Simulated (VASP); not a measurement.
TaN, 2 atoms in the cell. It takes space group P-6m2 (No. 187, hexagonal). Conventional cell: a = 2.879 Å, b = 2.879 Å, c = 2.883 Å, α = 90.00°, β = 90.00°, γ = 120.00°. Ta (site symmetry -6m2) has 6 N at 2.20 Å and 8 Ta at 2.88 Å within 2.9 Å. Within 2.9 Å of N (site symmetry -6m2) lie 6 Ta at 2.20 Å and 8 N at 2.88 Å.  This cell differs from its parent crystal: equal xx and yy strain of -2 %.

* Program: VASP 6.6.1
* Task: single point
* Functional: LDA
* Potentials or basis: VASP PAW LDA potentials, release 64 (Ta_pv, N)
* Cutoff: 600 eV
* k mesh: 12 × 12 × 10
* Occupations: fermi-dirac, width 0.02 eV
* Spin: no spin polarisation
* Dipole correction: no
* Further INCAR settings: ALGO = Normal; EDIFF = 1e-06; NBANDS = 15

Potentials or basis: VASP PAW LDA potentials, release 64 (Ta_pv, N).

Run with:

```sh
$ cat potpaw_LDA.64/Ta_pv/POTCAR potpaw_LDA.64/N/POTCAR > POTCAR
$ mpirun -np 1 vasp_std > vasp.out
```

Hardware: 1 thread of Intel Xeon 8481C (shared host).

Task: Estimate the wall time of this run.

Result: Wall time 17 s on 1 thread of Intel Xeon 8481C, on a shared host, peak memory 0.16 GiB. Counts: scf iterations 12, k points 114.
